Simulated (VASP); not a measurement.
# Zn15CdGe16As32 (P1) in VASP: further runs

The runs below take Zn15CdGe16As32 through single point, with PBEsol, HSE06.

Everything below comes from runs of VASP 6.6.1. Logs are shortened: lines on timing, memory, paths and dates and some standing lists are left out, and cuts for length are marked.

## 1. The cell of the first run

The typed cell holds 64 atoms: a = 11.344 Å, b = 11.344 Å, c = 11.192 Å, α = 90.00°, β = 90.00°, γ = 90.01°.

## 2. Single point, PBEsol

Input file INCAR:

```
PREC = Accurate
ENCUT = 520
EDIFF = 1E-7
ISMEAR = -1
SIGMA = 0.05
LREAL = Auto
LASPH = True
NELM = 100
ALGO = Normal
ISIF = 2
LWAVE = False
LCHARG = False
GGA = PS
ISYM = 0
NBANDS = 326
LUSENCCL = False
```

Input file KPOINTS:

```
Automatic mesh
0
Gamma
  1 1 1
  0.25 0.25 0.25
```

Input file POSCAR:

```
Zn15CdGe16As32
1.0
   11.3443010000     -0.0011820000     -0.0002670000
   -0.0011820000     11.3443010000     -0.0002670000
   -0.0002610000     -0.0002610000     11.1916640000
Zn Ge As Cd
15 16 32 1
Direct
    0.9968650000      0.9971150000      0.0004150000
    0.0029310000      0.4998990000      0.9989690000
    0.4973140000      0.0007360000      0.0014160000
    0.4977600000      0.4998120000      0.9986800000
    0.0004890000      0.2503200000      0.2476580000
    0.9994990000      0.7466670000      0.2508610000
    0.4988730000      0.2492120000      0.2515880000
    0.5036270000      0.7510490000      0.2512330000
    0.2494230000      0.0016940000      0.7499990000
    0.2484080000      0.4966350000      0.7526290000
    0.7529150000      0.9997990000      0.7511910000
    0.7496730000      0.4989660000      0.7480030000
    0.2537690000      0.2511810000      0.4983970000
    0.2522920000      0.7478810000      0.5006960000
    0.7487290000      0.7528230000      0.5011030000
    0.9981650000      0.0038020000      0.5016610000
    0.0028160000      0.5033560000      0.4996280000
    0.5021910000      0.9988370000      0.5016130000
    0.5029790000      0.5011860000      0.4990800000
    0.2518540000      0.0001080000      0.2490830000
    0.2503950000      0.4977970000      0.2503630000
    0.7480280000      0.9993270000      0.2513760000
    0.7522070000      0.5009880000      0.2475560000
    0.2490490000      0.2514190000      0.9995030000
    0.2508920000      0.7521630000      0.9992640000
    0.7487740000      0.2496450000      0.0000060000
    0.7513640000      0.7510550000      0.0001540000
    0.0017130000      0.2509490000      0.7531900000
    0.0014310000      0.7500270000      0.7482960000
    0.4996570000      0.2519990000      0.7526080000
    0.5002270000      0.7473760000      0.7503230000
    0.1261830000      0.1249090000      0.1252170000
    0.1268920000      0.6251110000      0.1216280000
    0.6253880000      0.1253920000      0.1238530000
    0.6278830000      0.6263910000      0.1261420000
    0.1232960000      0.1258210000      0.6230820000
    0.1238860000      0.6265970000      0.6268010000
    0.6235290000      0.1223280000      0.6266100000
    0.6240390000      0.6282950000      0.6285430000
    0.3741520000      0.3780450000      0.1231940000
    0.3744830000      0.8738500000      0.1249210000
    0.8737820000      0.3750850000      0.1222400000
    0.8734530000      0.8702160000      0.1243860000
    0.3752450000      0.1247960000      0.3760880000
    0.3729120000      0.6245220000      0.3761240000
    0.8743900000      0.1237940000      0.3755640000
    0.8729620000      0.6269000000      0.3748160000
    0.1259670000      0.3755590000      0.3744510000
    0.1259040000      0.8760230000      0.3758870000
    0.6268800000      0.3739440000      0.3741280000
    0.6253060000      0.8713430000      0.3743140000
    0.3754900000      0.3757620000      0.6267830000
    0.3762750000      0.8750640000      0.6272290000
    0.8764420000      0.3733550000      0.6246760000
    0.8778110000      0.8739160000      0.6271370000
    0.1266500000      0.3754000000      0.8736530000
    0.1261350000      0.8761070000      0.8768640000
    0.6260790000      0.3740580000      0.8771230000
    0.6216560000      0.8769340000      0.8774600000
    0.3745010000      0.1241760000      0.8753600000
    0.3753150000      0.6256210000      0.8732260000
    0.8723650000      0.1247530000      0.8711950000
    0.8763440000      0.6270260000      0.8737780000
    0.7497950000      0.2500060000      0.4986490000
```

Potentials or basis: VASP PAW PBE potentials, release 64 (Zn, Ge_d, As, Cd).

Command:

```sh
cat potpaw_PBE.64/Zn/POTCAR potpaw_PBE.64/Ge_d/POTCAR potpaw_PBE.64/As/POTCAR potpaw_PBE.64/Cd/POTCAR > POTCAR
mpirun -np 1 vasp_std > vasp.out
```

OUTCAR:

```text
PREC = Accurate
   ENCUT = 520
   EDIFF = 1E-7
   ISMEAR = -1
   LREAL = Auto
   LASPH = True
   NELM = 100
   ISIF = 2
   GGA = PS
   ISYM = 0

 ion  position               nearest neighbor table
   1  0.997  0.997  0.000-  57 2.44  43 2.44  62 2.49  32 2.49
   2  0.003  0.500  0.999-  33 2.42  56 2.44  42 2.46  63 2.47
   3  0.497  0.001  0.001-  59 2.43  60 2.43  41 2.43  34 2.45
   4  0.498  0.500  0.999-  40 2.41  61 2.44  58 2.45  35 2.50
   5  0.000  0.250  0.248-  32 2.44  42 2.46  48 2.46  46 2.48
   6  0.999  0.747  0.251-  47 2.41  43 2.45  33 2.47  49 2.48
[... 56 lines left out ...]
  63  0.876  0.627  0.874-  29 2.44  27 2.45   2 2.47  12 2.48
  64  0.750  0.250  0.499-  50 2.42  46 2.44  54 2.45  38 2.49

IMPORTANT INFORMATION: All symmetrisations will be switched off!
NOSYMM: (Re-)initialisation of all symmetry stuff for point group C_1.

----------------------------------------------------------------------------------------

                                     Primitive cell

  volume of cell :    1440.2906

  direct lattice vectors                    reciprocal lattice vectors
    11.344301000 -0.001182000 -0.000267000     0.088149989  0.000009185  0.000002056
    -0.001182000 11.344301000 -0.000267000     0.000009185  0.088149989  0.000002056
    -0.000261000 -0.000261000 11.191664000     0.000002103  0.000002103  0.089352218

  length of vectors
    11.344301065 11.344301065 11.191664006     0.088149990  0.088149990  0.089352218

  position of ions in fractional coordinates (direct lattice)
     0.996865000  0.997115000  0.000415000
     0.002931000  0.499899000  0.998969000
     0.497314000  0.000736000  0.001416000
     0.497760000  0.499812000  0.998680000
     0.000489000  0.250320000  0.247658000
     0.999499000  0.746667000  0.250861000
[... 56 lines left out ...]
     0.876344000  0.627026000  0.873778000
     0.749795000  0.250006000  0.498649000

  ion indices of the primitive-cell ions
   primitive index   ion index
                 1           1
                 2           2
                 3           3
                 4           4
                 5           5
                 6           6
[... 56 lines left out ...]
                63          63
                64          64

----------------------------------------------------------------------------------------

[... 46 lines left out ...]
   LREAL  =      T    real-space projection
   EDIFFG = 0.1E-05   stopping-criterion for IOM
   NSW    =      0    number of steps for IOM
   IBRION =     -1    ionic relax: 0-MD 1-quasi-New 2-CG
   NFREE  =      0    steps in history (QN), initial steepest desc. (CG)
   ISIF   =      2    stress and relaxation
   ISYM   =      0    0-nonsym 1-usesym 2-fastsym
   POTIM  = 0.5000    time-step for ionic-motion
   TEBEG  =    0.0;   TEEND  =   0.0 temperature during run
   PSTRESS=    0.0 pullay stress
   NELECT =     576.0000    total number of electrons
   NUPDOWN=      -1.0000    fix difference up-down
   EMIN   =  10.00;   EMAX   =-10.00  energy-range for DOS
   EFERMI =   0.00;   METHOD = LEGACY
   ISMEAR =    -1;   SIGMA  =   0.05  broadening in eV -4-tet -1-fermi 0-gaus
   EFERMI_NEDOS =   21; number of points for ismear=-14 and -15
   IALGO  =     38    algorithm
   IMIX   =      4    mixing-type and parameters
     AMIX     =   0.40;   BMIX     =  1.00
     AMIX_MAG =   1.60;   BMIX_MAG =  1.00
  volume/ion in A,a.u.               =      22.50       151.87
  Fermi-wavevector in a.u.,A,eV,Ry     =   1.206143  2.279281 19.793509  1.454782
  Thomas-Fermi vector in A             =   2.341819
   LORBIT       =      0    0 simple, 1 ext, 2 COOP (PROOUT), +10 PAW based schemes
   GGA     = PS    functional components
   LHFCALC =     F    Hartree Fock is set to
   AEXX    =    0.0000 exact exchange contribution
   IVDW    =     0    specifies the selected vdW correction
   LEPSILON=     F    determine dielectric tensor
   LRPA    =     F    only Hartree local field effects (RPA)
 non-spin polarized calculation
  energy-cutoff  :      520.00
  volume of cell :     1440.29
 maximum number of plane-waves:     38790
 NGX is ok and might be reduce to    84
   NGX = 43   NGY = 43   NGZ = 41

 number of electron     576.0000004 magnetization

 Free energy of the ion-electron system (eV)
  ---------------------------------------------------
  ext. energy  EPLUGINS =         0.00000000
  ---------------------------------------------------
  free energy    TOTEN  =      -274.39171887 eV

  energy without entropy =     -274.39143815  energy(sigma->0) =     -274.39157851

 E-fermi :   3.7133     XC(G=0):  -9.7655

 val. band max:        3.2610190292   @ k =   0.2500   0.2500   0.2500
 cond. band min:       4.1574022494   @ k =   0.2500   0.2500   0.2500
 fundamental gap:      0.8963832202
 Fermi energy:         3.7133396165

 k-point     1 :       0.2500    0.2500    0.2500
  band No.  band energies     occupation
      1     -21.5096      2.00000
      2     -21.5010      2.00000
      3     -21.4981      2.00000
      4     -21.4889      2.00000
      5     -21.4802      2.00000
      6     -21.4782      2.00000
[... 292 lines left out ...]
    299       5.1064      0.00000
    300       5.1100      0.00000
 [bands above 300 left out]

------------------------ aborting loop because EDIFF is reached ----------------------------------------

  FORCE on cell =-STRESS in cart. coord.  units (eV):
  Direction    XX          YY          ZZ          XY          YZ          ZX
  --------------------------------------------------------------------------------------
  -------------------------------------------------------------------------------------
  Total        5.0735640      3.5124139      4.4778873     -7.3695802     -6.7814215     -7.0538572
  in kB        5.6438256      3.9072043      4.9811957     -8.1979108     -7.5436439     -7.8467010
  external PRESSURE =       4.8440752 kB  Pullay stress =       0.0000000 kB

 VOLUME and BASIS-vectors are now :
 -----------------------------------------------------------------------------
  energy-cutoff  :      520.00
  volume of cell :     1440.29
      direct lattice vectors                 reciprocal lattice vectors
    11.344301000 -0.001182000 -0.000267000     0.088149989  0.000009185  0.000002056
    -0.001182000 11.344301000 -0.000267000     0.000009185  0.088149989  0.000002056
    -0.000261000 -0.000261000 11.191664000     0.000002103  0.000002103  0.089352218

 POSITION                                       TOTAL-FORCE (eV/Angst)
 -----------------------------------------------------------------------------------
     11.30756     11.31039      0.00411        -0.005181      0.185390      0.043277
      0.03240      5.67074     11.17999        -0.187300      0.036922     -0.051458
      5.64168      0.00776      0.01571         0.017293     -0.013233      0.063577
      5.64589      5.66917     11.17662         0.263655      0.209991      0.092177
      0.00519      2.83964      2.77164        -0.092579     -0.024418      0.132451
     11.33767      8.46917      2.80709         0.204571      0.177497     -0.067570
[... 56 lines left out ...]
      9.94054      7.11191      9.77863        -0.128886     -0.313037     -0.018829
      8.50547      2.83513      5.58045        -0.081547     -0.249948      0.460317
 -----------------------------------------------------------------------------------
    total drift:                               -0.010156     -0.002268     -0.009363

  FREE ENERGIE OF THE ION-ELECTRON SYSTEM (eV)
  ---------------------------------------------------
  free  energy   TOTEN  =      -274.3917188703 eV

  energy  without entropy=     -274.3914381545  energy(sigma->0) =     -274.39157851
```

Run time: 2.2 min. Hardware: 1 × NVIDIA H100 80GB with 1 thread of AMD EPYC 7R13 (Zen 3), shared host; peak memory 2 GiB.

Results:

```yaml
Free_energy: -274.3917 eV
Pressure: 0.5 GPa
Largest_force: 1.823 eV/Å
Band_gap_on_the_k_mesh: 0.90 eV
```

Forces in eV/Å, atoms in the order of the input:
```
Zn  -0.005  0.185  0.043
Zn  -0.187  0.037 -0.051
Zn   0.017 -0.013  0.064
Zn   0.264  0.210  0.092
Zn  -0.093 -0.024  0.132
Zn   0.205  0.177 -0.068
Zn  -0.028  0.142 -0.193
Zn  -0.429 -0.270 -0.106
Zn  -0.072 -0.059 -0.062
Zn   0.153  0.386 -0.283
Zn  -0.414 -0.301 -0.117
Zn   0.120  0.049  0.151
Zn  -0.213 -0.015  0.190
Zn  -0.170  0.263  0.149
Zn   0.143 -0.158  0.170
Ge   0.243 -0.513 -0.202
Ge  -0.333 -0.164  0.042
Ge  -0.187 -0.054 -0.144
Ge  -0.168  0.015  0.135
Ge  -0.117 -0.008  0.178
Ge  -0.027  0.440 -0.181
Ge   0.343 -0.112 -0.273
Ge  -0.104 -0.096  0.229
Ge   0.224 -0.124  0.075
Ge   0.081 -0.186 -0.083
Ge   0.251 -0.101 -0.097
Ge  -0.288 -0.040 -0.318
Ge  -0.098 -0.057 -0.386
Ge   0.113  0.191  0.473
Ge   0.082 -0.311 -0.116
Ge  -0.056  0.651  0.227
As  -0.239 -0.078 -0.203
As  -0.112 -0.065  0.347
As  -0.252 -0.103  0.209
As  -0.361 -0.174 -0.309
As   0.340  0.219  0.238
As   0.500 -0.246 -0.079
As  -0.486 -0.366  0.781
As   0.388 -0.420 -0.417
As   0.186 -0.463  0.203
As   0.268  0.035  0.169
As   0.318 -0.029  0.065
As   0.202  0.496  0.410
As   0.167 -0.168 -0.014
As   0.376 -0.022 -0.220
As   0.785 -0.653 -1.070
As   0.112 -0.157  0.214
As  -0.167 -0.197  0.054
As  -0.157 -0.061 -0.013
As  -0.992  1.086 -1.076
As  -0.077  0.417  0.185
As   0.078  0.079 -0.246
As  -0.194 -0.087 -0.164
As   0.864  1.001  0.683
As  -0.341  0.223 -0.294
As  -0.246 -0.066  0.333
As  -0.172  0.044 -0.267
As  -0.118  0.315 -0.132
As   0.294 -0.206 -0.166
As  -0.100  0.182 -0.014
As  -0.233 -0.188  0.144
As   0.333  0.075  0.535
As  -0.129 -0.313 -0.019
Cd  -0.082 -0.250  0.460
```

Levels at points of the mesh, in eV from the valence-band top:
```tsv
k point	band 284	band 285	band 286	band 287	band 288	band 289	band 290	band 291	band 292	band 293
(0.25, 0.25, 0.25)	-0.46	-0.44	-0.41	-0.09	0.00	0.90	1.31	1.41	1.47	1.52
```

Caveat: the k points lie up to 0.56 Å⁻¹ apart; the PAW data sets were made with another functional, which shifts forces and pressure a little; a shifted mesh leaves out Γ, where band edges can lie.

## 3. Single point, PBEsol

Input file INCAR:

```
  PREC = Accurate
  ENCUT = 520
  EDIFF = 1E-7
  ISMEAR = -1
  SIGMA = 0.05
  LREAL = Auto
  LASPH = T
  NELM = 80
  ALGO = Normal
  ISIF = 2
  LWAVE = F
  LCHARG = T
  GGA = PS
  LELF = T
  LVHAR = T
  ISYM = 0
  NBANDS = 326
  LUSENCCL = F
```

KPOINTS is that of step 2.

Input file POSCAR:

```
Zn15CdGe16As32
1.0
   11.3448205687     -0.0011814755     -0.0002672222
   -0.0011820540     11.3392680858     -0.0002672215
   -0.0002610109     -0.0002608824     11.2010222821
Zn Ge As Cd
15 16 32 1
Direct
    0.9988920000      0.9999350000      0.0004920000
    0.9990420000      0.4996710000      0.0004180000
    0.4994100000      0.9998180000      0.0000680000
    0.4993160000      0.4996510000      0.0006520000
    0.0020320000      0.2502750000      0.2483640000
    0.9996720000      0.7487280000      0.2498820000
    0.4979200000      0.2469990000      0.2485100000
    0.4999660000      0.7494890000      0.2500160000
    0.2497150000      0.9991320000      0.7504940000
    0.2504340000      0.4989290000      0.7508490000
    0.7512610000      0.9974150000      0.7522770000
    0.7483000000      0.5012100000      0.7525210000
    0.2494420000      0.2499660000      0.5000680000
    0.2493090000      0.7499850000      0.5001850000
    0.7494090000      0.7499370000      0.5005060000
    0.0031270000      0.9981490000      0.4991530000
    0.0038890000      0.5031530000      0.5009940000
    0.4988210000      0.9983990000      0.5005100000
    0.4988040000      0.5028450000      0.4992430000
    0.2507510000      0.0005810000      0.2496400000
    0.2507240000      0.5007700000      0.2497730000
    0.7506910000      0.9988320000      0.2486680000
    0.7500570000      0.5030640000      0.2489000000
    0.2511030000      0.2507070000      0.0004010000
    0.2508920000      0.7506520000      0.9998800000
    0.7510120000      0.2508570000      0.0000760000
    0.7511390000      0.7503050000      0.9993940000
    0.0033620000      0.2510090000      0.7515630000
    0.0008500000      0.7508640000      0.7501390000
    0.4986120000      0.2501370000      0.7511810000
    0.5005580000      0.7507970000      0.7500260000
    0.1253890000      0.1249620000      0.1235070000
    0.1247680000      0.6247390000      0.1238430000
    0.6252420000      0.1245040000      0.1240220000
    0.6248720000      0.6261760000      0.1231490000
    0.1260880000      0.1246830000      0.6252390000
    0.1279660000      0.6266620000      0.6268280000
    0.6195930000      0.1181560000      0.6318490000
    0.6253310000      0.6251080000      0.6254770000
    0.3755390000      0.3746010000      0.1255790000
    0.3759000000      0.8750440000      0.1255010000
    0.8750700000      0.3754140000      0.1263590000
    0.8754600000      0.8737930000      0.1248020000
    0.3746890000      0.1249160000      0.3761810000
    0.3735600000      0.6272850000      0.3752880000
    0.8815290000      0.1192840000      0.3693620000
    0.8752540000      0.6257080000      0.3765010000
    0.1253250000      0.3750120000      0.3744610000
    0.1264770000      0.8728370000      0.3734130000
    0.6178580000      0.3804550000      0.3673760000
    0.6249450000      0.8743170000      0.3745580000
    0.3745670000      0.3750470000      0.6237850000
    0.3730760000      0.8734520000      0.6246280000
    0.8824340000      0.3830280000      0.6321120000
    0.8752180000      0.8748760000      0.6239630000
    0.1260830000      0.3757490000      0.8771780000
    0.1247610000      0.8758640000      0.8761650000
    0.6243500000      0.3749640000      0.8757800000
    0.6252050000      0.8750630000      0.8763540000
    0.3740270000      0.1246370000      0.8752160000
    0.3753320000      0.6245550000      0.8745850000
    0.8754470000      0.1253130000      0.8741750000
    0.8752120000      0.6247980000      0.8744840000
    0.7506210000      0.2516620000      0.5010990000
```

Potentials or basis: VASP PAW PBE potentials, release 64 (Zn, Ge_d, As, Cd).

Command:

```sh
cat potpaw_PBE.64/Zn/POTCAR potpaw_PBE.64/Ge_d/POTCAR potpaw_PBE.64/As/POTCAR potpaw_PBE.64/Cd/POTCAR > POTCAR
mpirun -np 1 vasp_std > vasp.out
```

Run time: 2.9 min. Hardware: 1 × NVIDIA H100 80GB with 1 thread of AMD EPYC 7R13 (Zen 3), shared host; peak memory 2 GiB.

The run converged. Its results:

| Quantity | Value |
| --- | --- |
| Free energy | -275.0677 eV |
| Pressure | 0.3 GPa |
| Largest force | 0.024 eV/Å |
| Band gap on the k mesh | 0.90 eV |

Forces in eV/Å, atoms in the order of the input:
```
Zn   0.002  0.001  0.004
Zn  -0.002  0.000  0.000
Zn   0.003  0.005 -0.001
Zn   0.006  0.003  0.003
Zn   0.002 -0.008  0.000
Zn   0.002  0.000 -0.001
Zn   0.005  0.005 -0.005
Zn   0.002  0.001 -0.003
Zn   0.001  0.000 -0.002
Zn   0.000  0.005 -0.004
Zn  -0.001 -0.004  0.004
Zn  -0.007 -0.001  0.002
Zn  -0.003 -0.005 -0.001
Zn   0.001 -0.002  0.002
Zn   0.001 -0.002  0.001
Ge   0.007  0.001  0.001
Ge   0.004  0.003 -0.010
Ge  -0.005 -0.002 -0.004
Ge  -0.010  0.000 -0.003
Ge   0.002 -0.001  0.001
Ge   0.006  0.002 -0.001
Ge  -0.003 -0.007  0.001
Ge   0.008  0.000 -0.006
Ge   0.002  0.007  0.002
Ge   0.001  0.001  0.004
Ge  -0.001 -0.005  0.001
Ge   0.010  0.012  0.003
Ge  -0.002 -0.001  0.006
Ge   0.003  0.005  0.005
Ge  -0.004  0.008  0.004
Ge   0.002 -0.003  0.004
As  -0.001 -0.004  0.002
As   0.000  0.005 -0.002
As  -0.002  0.001 -0.012
As  -0.006 -0.011  0.000
As   0.000 -0.008 -0.001
As  -0.003 -0.005  0.001
As  -0.003 -0.006  0.009
As  -0.010 -0.003  0.006
As  -0.005  0.001  0.005
As   0.000 -0.003  0.000
As   0.002  0.006  0.002
As   0.003 -0.002 -0.002
As   0.002  0.002  0.003
As   0.004 -0.001  0.002
As   0.013 -0.006 -0.014
As   0.000 -0.003  0.004
As  -0.008  0.003 -0.006
As  -0.004  0.006 -0.007
As  -0.014  0.013 -0.008
As  -0.004  0.003 -0.005
As   0.008  0.002 -0.003
As   0.001  0.004 -0.004
As   0.014  0.009  0.009
As   0.001 -0.001  0.000
As  -0.007 -0.005 -0.003
As  -0.003 -0.007  0.006
As   0.003  0.004  0.007
As  -0.003  0.002  0.000
As   0.000 -0.005  0.002
As   0.000  0.002 -0.008
As  -0.006 -0.006 -0.010
As  -0.003  0.000 -0.004
Cd  -0.003 -0.003  0.023
```

Stress tensor (GPa, compression positive):
```
 0.25 -0.81 -0.83
-0.81  0.27 -0.84
-0.83 -0.84  0.25
```

Levels at points of the mesh, in eV from the valence-band top:
```
           k point  band 285  band 286  band 287  band 288  band 289  band 290  band 291  band 292
(0.25, 0.25, 0.25)     -0.43     -0.39     -0.07      0.00      0.90      1.32      1.42      1.46
```

Caveat: the k points lie up to 0.56 Å⁻¹ apart; the PAW data sets were made with another functional, which shifts forces and pressure a little; a shifted mesh leaves out Γ, where band edges can lie. A k mesh can miss the band edges.

(Continued in part 2 of 2.)
